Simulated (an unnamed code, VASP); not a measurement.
# SnO2 in VASP and in the unnamed code

```
Sn O
1.0
     4.70559    0.00000    0.00000
     0.00000    4.70560    0.00000
     0.00000    0.00000    3.40826
Sn O
2 4
Cartesian
  2.3528 2.3528 1.7041
  0.0000 0.0000 0.0000
  1.4771 1.4773 0.0000
  3.8299 0.8755 1.7041
  0.8757 3.8301 1.7041
  3.2285 3.2283 0.0000
```

Alike in both runs: task single point; functional PBE; k mesh 6 × 6 × 8; occupations gaussian, width 0.05 eV; no spin polarisation.

|  | VASP | unnamed code |
| --- | --- | --- |
| version | VASP 6.6.1 | unnamed code |
| potentials or method | VASP PAW PBE potentials, release 64 (Sn_d, O) | scalar-relativistic, plane waves, PAW |
| plane-wave cutoff (eV) | 520 | 520 |
| valence electrons in the cell | 52 | 52 |

|  | VASP | unnamed code | unnamed code less VASP |
| --- | --- | --- | --- |
| gap on the k mesh at the Fermi level (eV) | 0.47 | 0.48 | +0.013 |
| least direct gap on the mesh (eV) | 0.47 | 0.48 | +0.013 |
| pressure (GPa) | -0.8 | -1.4 | -0.60 |
| traceless stress, the component that is largest in VASP (GPa) | -8.01 | -8.24 | -0.228 |
| rms of the force components (eV/Å) | 0.435 | 0.429 | -0.0055 |

Atom by atom the forces differ by 0.005 eV/Å (rms over components).

Run times:

|  | VASP | unnamed code |
| --- | --- | --- |
| wall time | not given | 3 s |
| run on | 1 core | 2 threads |
| processor | Intel Xeon Platinum 8259CL (Skylake/Cascade Lake) | AMD EPYC 9R45 (Zen 5) |
| launch command | `mpirun -np 1 vasp_std > vasp.out` | `dft run input.yaml --threads 2 --pin off --max-ram 4096MiB --backend cpu --events-out ev --progress --plain --runs-dir out` |

Each time is that of a single run on a host shared with other jobs, which can slow it. A time includes anything else that the run computed. The unnamed code was a development build. These times show the scale of the cost.
